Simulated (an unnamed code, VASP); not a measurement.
**One calculation of Al2GaP2, two programs**

```xyz
5
Lattice="-1.9654 1.9654 6.4485 1.9654 -1.9654 6.4485 1.9654 1.9654 -6.4485" Properties=species:S:1:pos:R:3 pbc="T T T"
Al    0.0000    1.9654    3.2242
Al    1.9654    0.0000    3.2242
Ga    0.0000    0.0000    0.0000
P     0.0000    0.0000    8.2111
P     0.0000    0.0000    4.6859
```

Change from the starting cell: species swapped into the TlCu2S2 type (I4/mmm, No. 139).

Alike in both runs: functional PBE; k mesh 6 × 6 × 6; occupations gaussian, width 0.1 eV; no spin polarisation.

The unnamed code relaxed the structure, and its values are those at the end. VASP's run is a single point on that final structure, the one shown.

|  | VASP | unnamed code |
| --- | --- | --- |
| version | VASP 6.6.1 | unnamed code |
| potentials or method | VASP PAW PBE potentials, release 64 (Al, Ga_d, P) | scalar-relativistic, plane waves, PAW |
| plane-wave cutoff (eV) | 520 | 420 |
| valence electrons in the cell | 29 | 29 |

```tsv
	VASP	unnamed code	unnamed code less VASP
gap on the k mesh at the Fermi level (eV)	none	none	-
pressure (GPa)	0.1	0.2	+0.09
rms of the force components (eV/Å)	0.008	0.002	-0.0062
```

A gap of «none» marks a metal or a gap that the smearing closes.

The k mesh is coarse, so the values compare programs but aren't converged.

Run times:

|  | unnamed code | VASP |
| --- | --- | --- |
| wall time | 25 s | not given |
| run on | 1 thread | 1 core |
| processor | Arm Neoverse V1 | Intel Xeon 8259CL |
| launch command | `dft run input.yaml --threads 1 --pin off --max-ram 2560MiB --backend cpu --events-out ev --progress --plain --runs-dir out` | `mpirun -np 1 vasp_std > vasp.out` |

Each run was timed once on a host shared with other jobs, which can slow it. The unnamed code's time covers its whole relaxation, of 6 steps. The unnamed code was a development build. These times show the scale of the cost.
